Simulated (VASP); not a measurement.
# Zr5MoS2 (an interface model) in VASP: single point with r2SCAN+rVV10

Aim: the single point of Zr5MoS2 (an interface model) with r2SCAN+rVV10.

Program: VASP 6.6.1. These are calculated values, not measurements. Logs are shortened: lines on timing, memory, paths and dates and some standing lists are left out, and cuts for length are marked.

### 1 The cell of the first run

The cell holds layers of an interface, 8 atoms: a = 3.172 Å, b = 3.172 Å, c = 30.352 Å, α = 90.00°, β = 90.00°, γ = 120.00°.

### 2 Single point, r2SCAN+rVV10

File POSCAR:

```
Zr5MoS2
1.0
    3.1724514011      0.0000000000      0.0000000000
   -1.5862257005      2.7474235056      0.0000000000
    0.0000000000      0.0000000000     30.3521072090
Zr S Mo
5 2 1
Direct
    0.3333333333      0.6666666667      0.2306264917
    0.6666666667      0.3333333333      0.3113300048
    0.3333333333      0.6666666667      0.3985416098
    0.6666666667      0.3333333333      0.4859427935
    0.3333333333      0.6666666667      0.5699841214
    0.3333333333      0.6666666667      0.6576693437
    0.3333333333      0.6666666667      0.7614978537
    1.0000000000      0.0000000000      0.7104310471
```

File INCAR.step1:

```
SYSTEM = Zr5MoS2
PREC = Accurate ; ENCUT = 440
ISMEAR = 1 ; SIGMA = 0.1
LREAL = .False. ; LASPH = .True.
NELM = 120 ; LDIPOL = .True.
IDIPOL = 3 ; DIPOL = 0.5 0.5 0.516
NBANDS = 53 ; GGA = PE
ALGO = Normal ; EDIFF = 1E-5
LWAVE = .True. ; LCHARG = .False.
GGA_COMPAT = .False. ; NELMDL = -8
```

File INCAR.step2:

```
SYSTEM = Zr5MoS2
PREC = Accurate ; ENCUT = 440
EDIFF = 1E-6 ; ISMEAR = 1
SIGMA = 0.1 ; LREAL = .False.
LASPH = .True. ; NELM = 120
ALGO = Normal ; ISIF = 2
LWAVE = .False. ; LCHARG = .True.
LDIPOL = .True. ; IDIPOL = 3
DIPOL = 0.5 0.5 0.516 ; METAGGA = R2SCAN
LMIXTAU = .True. ; LUSE_VDW = .True.
IVDW_NL = 2 ; BPARAM = 11.95
CPARAM = 0.0093 ; LELF = .True.
LVHAR = .True. ; LVACPOTAV = .True.
NBANDS = 53 ; ISTART = 1
GGA_COMPAT = .False.
```

File KPOINTS:

```
regular mesh
0
Gamma
  10 10 1
  0 0 0
```

Potentials or basis: VASP PAW PBE potentials, release 64 (Zr_sv, S, Mo_sv).

Command:

```bash
cat potpaw_PBE.64/Zr_sv/POTCAR potpaw_PBE.64/S/POTCAR potpaw_PBE.64/Mo_sv/POTCAR > POTCAR
cp INCAR.step1 INCAR
mpirun -np 1 vasp_std > vasp.out
cp INCAR.step2 INCAR
mpirun -np 1 vasp_std > vasp.out
```

OUTCAR:

```text
SYSTEM = Zr5MoS2
   PREC = Accurate
   ENCUT = 440
   EDIFF = 1E-6
   ISMEAR = 1
   LREAL = .False.
   LASPH = .True.
   NELM = 120
   ISIF = 2
   METAGGA = R2SCAN
   IVDW_NL = 2
   BPARAM = 11.95
   ISTART = 1

 ion  position               nearest neighbor table
   1  0.333  0.667  0.231-   2 3.06   2 3.06   2 3.06
   2  0.667  0.333  0.311-   1 3.06   1 3.06   1 3.06   3 3.22   3 3.22   3 3.22
   3  0.333  0.667  0.399-   2 3.22   2 3.22   2 3.22   4 3.22   4 3.22   4 3.22
   4  0.667  0.333  0.486-   5 3.14   5 3.14   5 3.14   3 3.22   3 3.22   3 3.22
   5  0.333  0.667  0.570-   6 2.66   4 3.14   4 3.14   4 3.14
   6  0.333  0.667  0.658-   8 2.43   8 2.43   8 2.43   5 2.66
   7  0.333  0.667  0.761-   8 2.40   8 2.40   8 2.40
   8  0.000  0.000  0.710-   7 2.40   7 2.40   7 2.40   6 2.43   6 2.43   6 2.43

  LATTYP: Found a hexagonal cell.
 ALAT       =     3.1724514011
 C/A-ratio  =     9.5673986364

  Lattice vectors:

 A1 = (   3.1724514011,   0.0000000000,   0.0000000000)
 A2 = (  -1.5862257005,   2.7474235056,   0.0000000000)
 A3 = (   0.0000000000,   0.0000000000,  30.3521072090)

Analysis of symmetry for initial positions (statically):
=====================================================================
 Subroutine PRICEL returns:
 Original cell was already a primitive cell.

 Routine SETGRP: Setting up the symmetry group for a
 hexagonal supercell.

 Subroutine GETGRP returns: Found  6 space group operations
 (whereof  6 operations were pure point group operations)
 out of a pool of 24 trial point group operations.

The static configuration has the point symmetry C_3v.

Analysis of symmetry for dynamics (positions and initial velocities):
=====================================================================
 Subroutine PRICEL returns:
 Original cell was already a primitive cell.

 Routine SETGRP: Setting up the symmetry group for a
 hexagonal supercell.

 Subroutine GETGRP returns: Found  6 space group operations
 (whereof  6 operations were pure point group operations)
 out of a pool of 24 trial point group operations.

The dynamic configuration has the point symmetry C_3v.

 Subroutine INISYM returns: Found  6 space group operations
 (whereof  6 operations are pure point group operations),
 and found     1 'primitive' translations

[... 102 lines left out ...]
   ISYM   =      2    0-nonsym 1-usesym 2-fastsym
   POTIM  = 0.5000    time-step for ionic-motion
   TEBEG  =    0.0;   TEEND  =   0.0 temperature during run
   PSTRESS=    0.0 pullay stress
   NELECT =      86.0000    total number of electrons
   NUPDOWN=      -1.0000    fix difference up-down
   EMIN   =  10.00;   EMAX   =-10.00  energy-range for DOS
   EFERMI =   0.00;   METHOD = LEGACY
   ISMEAR =     1;   SIGMA  =   0.10  broadening in eV -4-tet -1-fermi 0-gaus
   EFERMI_NEDOS =   21; number of points for ismear=-14 and -15
   IALGO  =     38    algorithm
   IMIX   =      4    mixing-type and parameters
     AMIX     =   0.40;   BMIX     =  1.00
     AMIX_MAG =   1.60;   BMIX_MAG =  1.00
  volume/ion in A,a.u.               =      33.07       223.16
  Fermi-wavevector in a.u.,A,eV,Ry     =   1.125653  2.127176 17.239867  1.267095
  Thomas-Fermi vector in A             =   2.262331
   LORBIT       =      0    0 simple, 1 ext, 2 COOP (PROOUT), +10 PAW based schemes
   METAGGA = R2SCAN    functional components
   LHFCALC =     F    Hartree Fock is set to
   AEXX    =    0.0000 exact exchange contribution
   IVDW_NL    =     2    kernel type
   BPARAM     =11.9500
   IVDW    =     0    specifies the selected vdW correction
   LEPSILON=     F    determine dielectric tensor
   LRPA    =     F    only Hartree local field effects (RPA)
 non-spin polarized calculation
 Methfessel and Paxton  Order N= 1 SIGMA  =   0.10
  energy-cutoff  :      440.00
  volume of cell :      264.55
 maximum number of plane-waves:      5647
 NGX is ok and might be reduce to    24
   NGX = 11   NGY = 11   NGZ =103

 dipolmoment           0.000000      0.000000     -0.002326 electrons x Angstroem

 number of electron      85.9999998 magnetization

 dipolmoment           0.000000      0.000000      0.023786 electrons x Angstroem

 Free energy of the ion-electron system (eV)
  ---------------------------------------------------
  ext. energy  EPLUGINS =         0.00000000
  ---------------------------------------------------
  free energy    TOTEN  =      -155.68236753 eV

  energy without entropy =     -155.68341053  energy(sigma->0) =     -155.68271520

 E-fermi :   3.9723     XC(G=0):  -7.9438

 val. band max:        3.9675923039   @ k =   0.1000   0.1000   0.0000
 cond. band min:       3.9743644287   @ k =   0.1000   0.1000   0.0000
 fundamental gap:      0.0067721249
 Fermi energy:         3.9722856752

 k-point     1 :       0.0000    0.0000    0.0000
  band No.  band energies     occupation
      1     -60.0644      2.00000
      2     -46.6427      2.00000
      3     -46.5549      2.00000
      4     -46.3671      2.00000
      5     -46.3063      2.00000
      6     -46.2576      2.00000
[... 773 lines left out ...]
     52       5.9402     -0.00000
     53       6.1645      0.00000

------------------------ aborting loop because EDIFF is reached ----------------------------------------

  FORCE on cell =-STRESS in cart. coord.  units (eV):
  Direction    XX          YY          ZZ          XY          YZ          ZX
  --------------------------------------------------------------------------------------
  -------------------------------------------------------------------------------------
  Total        1.3943633      1.3943633     -0.0791603      0.0000000     -0.0000000     -0.0000000
  in kB        8.4445614      8.4445614     -0.4794117      0.0000000     -0.0000000     -0.0000000
  external PRESSURE =       5.4699037 kB  Pullay stress =       0.0000000 kB

 VOLUME and BASIS-vectors are now :
 -----------------------------------------------------------------------------
  energy-cutoff  :      440.00
  volume of cell :      264.55
      direct lattice vectors                 reciprocal lattice vectors
     3.172451401  0.000000000  0.000000000     0.315213655  0.181988688  0.000000000
    -1.586225701  2.747423506  0.000000000     0.000000000  0.363977377  0.000000000
     0.000000000  0.000000000 30.352107209     0.000000000  0.000000000  0.032946642

 POSITION                                       TOTAL-FORCE (eV/Angst)
 -----------------------------------------------------------------------------------
     -0.00000      1.83162      7.00000        -0.000000      0.000000      0.012243
      1.58623      0.91581      9.44952        -0.000000      0.000000     -0.016995
     -0.00000      1.83162     12.09658        -0.000000      0.000000      0.013629
      1.58623      0.91581     14.74939        -0.000000     -0.000000     -0.004642
     -0.00000      1.83162     17.30022         0.000000     -0.000000     -0.007898
     -0.00000      1.83162     19.96165         0.000000     -0.000000     -0.018164
     -0.00000      1.83162     23.11306         0.000000     -0.000000      0.030572
      0.00000      0.00000     21.56308         0.000000     -0.000000     -0.008744
 -----------------------------------------------------------------------------------
    total drift:                                0.000000     -0.000001     -0.001790

  FREE ENERGIE OF THE ION-ELECTRON SYSTEM (eV)
  ---------------------------------------------------
  free  energy   TOTEN  =      -155.6823675349 eV

  energy  without entropy=     -155.6834105349  energy(sigma->0) =     -155.68271520

 vacuum level on the upper side and lower side of the slab         8.873         8.377
```

OSZICAR.step1:

```text
N       E                     dE             d eps       ncg     rms          rms(c)
DAV:   1     0.817041168664E+03    0.81704E+03   -0.43481E+04  1732   0.134E+03
DAV:   2     0.111229833760E+02   -0.80592E+03   -0.78732E+03  1684   0.419E+02
DAV:   3    -0.588415044644E+02   -0.69964E+02   -0.68259E+02  2344   0.877E+01
[... 13 lines left out ...]
DAV:  64    -0.632026994973E+02   -0.47413E-04   -0.86923E-04  1806   0.695E-02    0.174E-01
DAV:  65    -0.632026501405E+02    0.49357E-04   -0.12131E-04  1776   0.369E-02    0.166E-01
DAV:  66    -0.632025743690E+02    0.75771E-04   -0.88861E-05  1544   0.293E-02    0.150E-01
DAV:  67    -0.632024254107E+02    0.14896E-03   -0.46688E-04  1456   0.382E-02    0.110E-01
DAV:  68    -0.632024243204E+02    0.10903E-05   -0.14425E-05  1152   0.149E-02
   1 F= -.63202424E+02 E0= -.63200761E+02  d E =-.498978E-02
```

Wall time 74 min (1 thread of Oxide Virtual Turin-like, shared host); peak memory 0.87 GiB.

Results:

```
Free energy            : -155.6824 eV
Largest force          : 0.031 eV/Å
Band gap on the k mesh : zero (bands 43 and 44 overlap by 1.50 eV)
```

Forces in eV/Å, atoms in the order of the input:
```
Zr   0.000  0.000  0.012
Zr   0.000  0.000 -0.017
Zr   0.000  0.000  0.014
Zr   0.000  0.000 -0.005
Zr   0.000  0.000 -0.008
S    0.000  0.000 -0.018
S    0.000  0.000  0.031
Mo   0.000  0.000 -0.009
```

Caveat: the PAW data sets were made with another functional, which shifts forces and pressure a little.
